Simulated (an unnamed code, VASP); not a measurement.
# Cu2O in VASP and in the unnamed code

```
CELL_PARAMETERS angstrom
4.24608 0.00000 0.00000
0.00000 4.24608 0.00000
0.00000 0.00000 4.24608
ATOMIC_POSITIONS crystal
Cu 0.25000 0.25000 0.75000
Cu 0.75000 0.25000 0.25000
Cu 0.25000 0.75000 0.25000
Cu 0.75000 0.75000 0.75000
O 0.50000 0.50000 0.50000
O 0.00000 0.00000 0.00000
```

Alike in both runs: task single point; functional HSE06; k mesh 4 × 4 × 4; no spin polarisation.

```csv
,VASP,unnamed code
version,VASP 6.6.1,unnamed code
potentials or method,"VASP PAW PBE potentials, release 64 (Cu, O)","plane waves, PAW"
plane-wave cutoff (eV),520,420
occupations,"gaussian, width 0.01 eV",fixed
valence electrons in the cell,56,88
```

|  | VASP | unnamed code | unnamed code less VASP |
| --- | --- | --- | --- |
| gap on the k mesh at the Fermi level (eV) | 2.05 | 2.03 | -0.014 |
| pressure (GPa) | 3.9 | 3.1 | -0.78 |

VASP's potentials hold 56 valence electrons a cell and the unnamed code's 88, so a difference there can come from the potentials and not from the codes. The unnamed code's warnings: stress exchange threshold loose, stress scf threshold loose.

Cost of the runs:

- unnamed code: 21 s of wall time on 1 NVIDIA H100 GPU, with 2 threads of an AMD EPYC 7R13 (Zen 3).

Each run was timed once on a shared host, so it is rough. A time includes anything else that the run computed. The unnamed code was a development build. These times show the scale of the cost.
